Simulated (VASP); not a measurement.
Al16O23F (a cell with a defect), 40 atoms in the cell. The cell holds a defect, 40 atoms: a = 6.999 Å, b = 6.999 Å, c = 6.999 Å, α = 85.72°, β = 85.72°, γ = 85.72°. 

* Program: VASP 6.6.1
* Task: single point
* Functional: PBE
* Potentials or basis: VASP PAW PBE potentials, release 64 (Al, F, O)
* Cutoff: 520 eV
* k mesh: 2 × 2 × 2
* Occupations: gaussian, width 0.01 eV
* Spin: no spin polarisation
* Dipole correction: no
* Charge: 1
* Further INCAR settings: LREAL = Auto; ALGO = Normal; EDIFF = 1e-06; NBANDS = 122; NELECT = 192.0

Potentials or basis: VASP PAW PBE potentials, release 64 (Al, F, O).

Command:

```console
$ cat potpaw_PBE.64/Al/POTCAR potpaw_PBE.64/F/POTCAR potpaw_PBE.64/O/POTCAR > POTCAR
$ mpirun -np 1 vasp_std > vasp.out
```

Hardware: 1 × NVIDIA H100 80GB with 1 thread of Intel(R) Xeon(R) Platinum 8481C CPU @ 2.70GHz (Sapphire Rapids) (shared host).

Problem. Estimate the wall time of this run.

Solution. Run time: 2.6 min on 1 × NVIDIA H100 80GB with 1 thread of Intel(R) Xeon(R) Platinum 8481C CPU @ 2.70GHz (Sapphire Rapids) (shared host), peak memory 1.4 GiB. Counts: scf iterations 15, k points 6.
